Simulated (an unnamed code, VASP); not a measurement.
# Ca4YB4: VASP beside the unnamed code

The input INCAR:

```
SYSTEM = Ca4YB4
PREC = Accurate ; ENCUT = 520
EDIFF = 1E-6 ; ISMEAR = 0
SIGMA = 0.1 ; LREAL = .False.
LASPH = .True. ; NELM = 80
ALGO = Fast ; ISIF = 2
LWAVE = .False. ; LCHARG = .False.
GGA = PE ; NBANDS = 42
```

File KPOINTS:

```
Automatic mesh
0
Gamma
  6 6 4
  0 0 0
```

The input POSCAR:

```
Ca4YB4
1.0
    4.8759246200      0.0000000000      0.0000000000
   -2.4379623100      4.2226745900      0.0000000000
    0.0000000000      0.0000000000      7.4660645400
Ca Y B
4 1 4
Direct
    0.3333333300      0.6666666700      0.7555605100
    0.6666666700      0.3333333300      0.2444394900
    0.3333333300      0.6666666700      0.2613829900
    0.6666666700      0.3333333300      0.7386170100
    0.0000000000      0.0000000000      0.0000000000
    0.5000000000      0.0000000000      0.5000000000
    0.0000000000      0.5000000000      0.5000000000
    0.5000000000      0.5000000000      0.5000000000
    0.0000000000      0.0000000000      0.5000000000
```

Input for the unnamed code:

```yaml
crystal:
  lattice:
    - [4.87592462, 0.0, 0.0]
    - [-2.43796231, 4.22267459, 0.0]
    - [0.0, 0.0, 7.46606454]
  atoms:
    - { symbol: Ca, position: [0.33333333, 0.66666667, 0.75556051] }
    - { symbol: Ca, position: [0.66666667, 0.33333333, 0.24443949] }
    - { symbol: Ca, position: [0.33333333, 0.66666667, 0.26138299] }
    - { symbol: Ca, position: [0.66666667, 0.33333333, 0.73861701] }
    - { symbol: "Y", position: [0.0, 0.0, 0.0] }
    - { symbol: B, position: [0.5, 0.0, 0.5] }
    - { symbol: B, position: [0.0, 0.5, 0.5] }
    - { symbol: B, position: [0.5, 0.5, 0.5] }
    - { symbol: B, position: [0.0, 0.0, 0.5] }
basis:
  ecutwfc: 420
kpoints:
  mp_grid: { grid: [6, 6, 4] }
hamiltonian:
  xc: pbe
scf:
  occupations: { method: gaussian, width: 0.1 }
  lower_state_search: "off"
output:
  forces: true
  stress: true
  eigenvalues: true
```

Alike in both runs: task single point; functional PBE; k mesh 6 × 6 × 4; occupations gaussian, width 0.1 eV; no spin polarisation.

|  | VASP | unnamed code |
| --- | --- | --- |
| version | VASP 6.6.1 | unnamed code |
| potentials or method | VASP PAW PBE potentials, release 64 (Ca_sv, Y_sv, B) | scalar-relativistic, plane waves, PAW |
| plane-wave cutoff (eV) | 520 | 420 |
| valence electrons in the cell | 63 | 63 |

```tsv
	VASP	unnamed code	unnamed code less VASP
gap on the k mesh at the Fermi level (eV)	none	none	-
pressure (GPa)	16.0	15.8	-0.23
traceless stress, the component that is largest in VASP (GPa)	11.31	11.19	-0.118
rms of the force components (eV/Å)	1.085	1.066	-0.0184
```

Atom by atom the forces differ by 0.019 eV/Å (rms over components). A gap of «none» marks a metal or a gap that the smearing closes.

How long it took:

- unnamed code: 5.7 s of wall time on 1 thread of an Intel Xeon Platinum 8581C (Emerald Rapids), started by `dft run input.yaml --threads 1 --pin off --max-ram 2560MiB --backend cpu --events-out ev --progress --plain --runs-dir out`.

Each time is that of a single run on a shared host, so it is rough. A run may also have computed things that aren't shown. The unnamed code was a development build. These times show the scale of the cost.
